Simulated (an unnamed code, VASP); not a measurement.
SbC2 in VASP and in the unnamed code

```xyz
6
Lattice="3.4493 0.0000 0.0000 -1.7247 2.9872 0.0000 0.0000 0.0000 7.9149" Properties=species:S:1:pos:R:3 pbc="T T T"
Sb    0.0000    0.0000    3.9575
Sb    0.0000    0.0000    0.0000
C     1.7247    0.9957    2.6543
C     0.0000    1.9915    5.2606
C     0.0000    1.9915    6.6118
C     1.7247    0.9957    1.3032
```

Alike in both runs: functional PBE; k mesh 6 × 6 × 2; occupations gaussian, width 0.1 eV; no spin polarisation.

The unnamed code relaxed the structure, and its values are those at the end. VASP's run is a single point on that final structure, the one shown.

|  | VASP | unnamed code |
| --- | --- | --- |
| version | VASP 6.6.1 | unnamed code |
| potentials or method | VASP PAW PBE potentials, release 64 (Sb, C) | scalar-relativistic, plane waves, PAW |
| plane-wave cutoff (eV) | 520 | 420 |
| valence electrons in the cell | 26 | 46 |

```tsv
	VASP	unnamed code	unnamed code less VASP
gap on the k mesh at the Fermi level (eV)	none	none	-
pressure (GPa)	0.0	0.0	-0.02
rms of the force components (eV/Å)	0.037	0.007	-0.0300
```

A gap of «none» marks a metal or a gap that the smearing closes. VASP's potentials hold 26 valence electrons a cell and the unnamed code's 46, so a difference there can come from the potentials and not from the codes.

The k mesh is coarse, so the values compare programs but aren't converged. Neither program's run includes spin-orbit coupling.

Run times:

|  | VASP | unnamed code |
| --- | --- | --- |
| wall time | not given | 8.8 s |
| run on | 1 core | 1 thread |
| processor | Intel Xeon 6975P-C (Granite Rapids) | AMD EPYC 9R45 (Zen 5) |
| launch command | `mpirun -np 1 vasp_std > vasp.out` | `dft run input.yaml --threads 1 --pin off --max-ram 2560MiB --backend cpu --events-out ev --progress --plain --runs-dir out` |

Each run was timed once on a host shared with other jobs, which can slow it. The unnamed code's time covers its whole relaxation, of 14 steps. The unnamed code was a development build. These times show the scale of the cost.
